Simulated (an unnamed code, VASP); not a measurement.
## One calculation of PtS2, two programs

```
CELL_PARAMETERS angstrom
3.46695 0.00000 0.00000
-1.73347 2.81642 0.14790
0.00000 0.24287 5.22629
ATOMIC_POSITIONS crystal
Pt 0.97998 0.95996 0.03279
S 0.35667 0.71334 0.28026
S 0.66335 0.32670 0.68695
```

Alike in both runs: task single point; functional PBE; k mesh 12 × 12 × 8; occupations gaussian, width 0.05 eV; no spin polarisation.

```csv
,VASP,unnamed code
version,VASP 6.6.1,unnamed code
potentials or method,"VASP PAW PBE potentials, release 64 (Pt, S)","scalar-relativistic, plane waves, PAW"
plane-wave cutoff (eV),520,420
valence electrons in the cell,22,30
```

|  | VASP | unnamed code | unnamed code less VASP |
| --- | --- | --- | --- |
| gap on the k mesh at the Fermi level (eV) | none | none | - |
| pressure (GPa) | 4.7 | 5.0 | +0.33 |
| traceless stress, the component that is largest in VASP (GPa) | -11.58 | -11.66 | -0.081 |
| rms of the force components (eV/Å) | 1.606 | 1.602 | -0.0039 |

Atom by atom the forces differ by 0.015 eV/Å (rms over components). A gap of «none» marks a metal or a gap that the smearing closes. The functional is the same, so the differences come from potentials, cutoffs and numerics. VASP's potentials hold 22 valence electrons a cell and the unnamed code's 30, so a difference there can come from the potentials and not from the codes.

Spin-orbit coupling is off throughout.

Run times:

- unnamed code: 51 s of wall time on 1 thread (processor not recorded), started by `dft run input.yaml --threads 1 --pin off --max-ram 1331MiB --backend cpu --events-out ev --progress --plain --runs-dir out`.

Each time is that of a single run on a host shared with other jobs, which can slow it. A time includes anything else that the run computed. The unnamed code was a development build.
